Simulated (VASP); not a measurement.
A run of VASP 6.6.1:

The input INCAR:

```
PREC = Accurate
ENCUT = 680
EDIFF = 1E-6
ISMEAR = -1
SIGMA = 0.05
LREAL = F
LASPH = T
NELM = 200
ALGO = Normal
ISIF = 2
LWAVE = F
LCHARG = F
ISPIN = 2
MAGMOM = 6 6 0 0
LORBIT = 11
NUPDOWN = 12.0
LMAXMIX = 4
GGA = PS
NBANDS = 33
GGA_COMPAT = F
```

KPOINTS

```
regular mesh
0
Gamma
  7 7 4
```

POSCAR

```
MnS
1.0
    3.9535769233      0.0000000000      0.0000000000
   -1.9767884617      3.4238980514      0.0000000000
    0.0000000000      0.0000000000      6.3425288600
Mn S
2 2
Direct
    0.6666666667      0.3333333333      0.4988446700
    0.3333333333      0.6666666667      0.9988446700
    0.3333333333      0.6666666667      0.6261543000
    0.6666666667      0.3333333333      0.1261543000
```

Potentials or basis: VASP PAW PBE potentials, release 64 (Mn_sv, S).

Run with:

```bash
$ cat potpaw_PBE.64/Mn_sv/POTCAR potpaw_PBE.64/S/POTCAR > POTCAR
$ mpirun -np 1 vasp_std > vasp.out
```

Hardware: 1 thread of Intel(R) Xeon(R) Platinum 8259CL CPU @ 2.50GHz (Skylake/Cascade Lake) (shared host).

Task: Estimate the wall time of this run.

Result: Wall time 3.5 min on 1 thread of Intel(R) Xeon(R) Platinum 8259CL CPU @ 2.50GHz (Skylake/Cascade Lake), with other jobs on the host, peak memory 0.37 GiB. Counts: scf iterations 14, k points 24.
